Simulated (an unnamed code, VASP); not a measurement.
# Yb: VASP beside the unnamed code

Contents of INCAR:

```
PREC = Accurate ; ENCUT = 520
EDIFF = 1E-7 ; ISMEAR = -1
SIGMA = 0.1 ; LREAL = F
LASPH = T ; NELM = 60
ALGO = Normal ; ISIF = 2
LWAVE = F ; LCHARG = T
GGA = CA ; LELF = T
LVHAR = T ; NBANDS = 31
```

Contents of KPOINTS:

```
regular mesh
0
Gamma
  6 6 3
```

File POSCAR:

```
Yb
1.0
    3.9583600000      0.0198100000     -0.1579400000
   -1.9620300000      3.3369300000      0.0549000000
   -0.2599600000     -0.0457400000      6.3117100000
Yb
2
Direct
    0.3306500000      0.6662400000      0.2471300000
    0.6649265245      0.3303862829      0.7452007314
```

Input for the unnamed code:

```yaml
crystal:
  lattice:
    - [3.95836, 0.01981, -0.15794]
    - [-1.96203, 3.33693, 0.0549]
    - [-0.25996, -0.04574, 6.31171]
  atoms:
    - { symbol: Yb, position: [0.33065, 0.66624, 0.24713] }
    - { symbol: Yb, position: [0.6649265244783072, 0.33038628293192235, 0.7452007313934166] }
basis:
  ecutwfc: 540.0
  xc_grid: 2
kpoints:
  mp_grid:
    grid: [6, 6, 3]
hamiltonian:
  xc: lda
scf:
  convergence:
    dr2_threshold: 1.0e-09
  occupations:
    method: fermi_dirac
    width: 0.1
output:
  forces: true
  stress: true
```

Alike in both runs: task single point; functional LDA; k mesh 6 × 6 × 3; occupations fermi-dirac, width 0.1 eV; no spin polarisation.

|  | VASP | unnamed code |
| --- | --- | --- |
| version | VASP 6.6.1 | unnamed code |
| potentials or method | VASP PAW PBE potentials, release 64 (Yb), cutoff 520 eV | plane waves, PAW |
| valence electrons in the cell | 48 | 48 |

VASP gave:

| Property | Result |
| --- | --- |
| pressure (GPa) | -4.7 |
| traceless stress, the component that is largest in VASP (GPa) | 0.61 |
| rms of the force components (eV/Å) | 0.009 |

Task: Which values does the unnamed code return?

Result: Pressure (GPa): -4.4; traceless stress, the component that is largest in VASP (GPa): 0.61; rms of the force components (eV/Å): 0.009.

VASP's potentials were made for PBE, not for LDA. LDA's correlation is that of Perdew and Zunger in VASP and of Perdew and Wang (1992) in the unnamed code. Atom by atom the forces differ by 0.000 eV/Å (rms over components). The unnamed code's warnings: stress scf threshold loose.

Neither program's run includes spin-orbit coupling.
